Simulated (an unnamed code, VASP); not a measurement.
**Two plane-wave programs on TaS2**

File INCAR:

```
PREC     = Accurate       # precision mode
ENCUT    = 400            # plane-wave cutoff, eV
EDIFF    = 1E-6           # SCF threshold, eV
ISMEAR   = 0              # smearing method
SIGMA    = 0.04           # smearing width, eV
LREAL    = F              # projectors in reciprocal space
LASPH    = T              # aspherical terms in the spheres
NELM     = 120            # most SCF steps
ALGO     = Normal         # electronic algorithm
ISIF     = 2              # what is computed and relaxed
LWAVE    = F              # write WAVECAR
LCHARG   = F              # write CHGCAR
LDIPOL   = T            
IDIPOL   = 3            
DIPOL    = 0.5 0.5 0.380
GGA      = PS             # functional
IVDW     = 12             # dispersion correction
NBANDS   = 18             # bands
GGA_COMPAT= F            
NELMDL   = -8
```

The input KPOINTS:

```
regular mesh
0
Gamma
  12 12 1
```

Contents of POSCAR:

```
TaS2
1.0
    3.2277828047      0.0000000000      0.0000000000
   -1.6138914023      2.7953419068      0.0000000000
    0.0000000000      0.0000000000     24.5200000000
S Ta
2 1
Direct
    0.6666666667      0.3333333333      0.3160428051
    0.6666666667      0.3333333333      0.4446196607
    0.3333333333      0.6666666667      0.3804580309
```

Input for the unnamed code:

```yaml
crystal:
  lattice:
    - [3.2277828047, 0.0, 0.0]
    - [-1.6138914023, 2.7953419068, 0.0]
    - [0.0, 0.0, 24.52]
  atoms:
    - { symbol: S, position: [0.6666666667, 0.3333333333, 0.3160428051] }
    - { symbol: Ta, position: [0.3333333333, 0.6666666667, 0.3804580309] }
    - { symbol: S, position: [0.6666666667, 0.3333333333, 0.4446196607] }
basis:
  ecutwfc: 420
kpoints:
  mp_grid: { grid: [12, 12, 1] }
hamiltonian:
  xc: pbesol
  dispersion: d3bj
  pseudopotentials: { kind: paw, paw: { folder: soft_1 } }
scf:
  occupations: { method: gaussian, width: 0.04 }
  n_extra_bands: 7
  max_iter: 160
output:
  forces: true
  eigenvalues: true
  write_density: true
  write_potential: true
  elf: true
  volumetric_format: npy
efield:
  axis: 3
  dipole_correction: true
```

Alike in both runs: task single point; functional PBEsol; dispersion D3(BJ); k mesh 12 × 12 × 1; occupations gaussian, width 0.04 eV; no spin polarisation.

```csv
,VASP,unnamed code
version,VASP 6.6.1,unnamed code
potentials or method,"VASP PAW PBE potentials, release 64 (S, Ta_pv), cutoff 400 eV","scalar-relativistic, plane waves, PAW"
valence electrons in the cell,23,25
```

VASP gave:

| Item | Value |
| --- | --- |
| gap on the k mesh at the Fermi level (eV) | none |
| rms of the force components (eV/Å) | 0.039 |

**Question.** Estimate the unnamed code's values.

**Answer.** gap on the k mesh at the Fermi level (eV): none; rms of the force components (eV/Å): 0.034.

VASP's potentials were made for PBE, not for PBEsol, and the unnamed code warns of the same on its side. A gap of «none» marks a metal or a gap that the smearing closes. VASP's potentials hold 23 valence electrons a cell and the unnamed code's 25, so a difference there can come from the potentials and not from the codes. The unnamed code's warnings: xc potential rough in thin density.

Neither program's run includes spin-orbit coupling.

Run times:

|  | unnamed code | VASP |
| --- | --- | --- |
| wall time | 6.4 s | not given |
| run on | 2 threads | 1 core |
| processor | Arm Neoverse V1 | AMD EPYC 7R13 (Zen 3) |
| launch command | `dft run input.yaml --threads 2 --pin off --max-ram 5120MiB --backend cpu --events-out ev --progress --plain --runs-dir out` | `mpirun -np 1 vasp_std > vasp.out` |

Each run was timed once on a shared host, so it is rough. A time includes anything else that the run computed. The unnamed code was a development build.
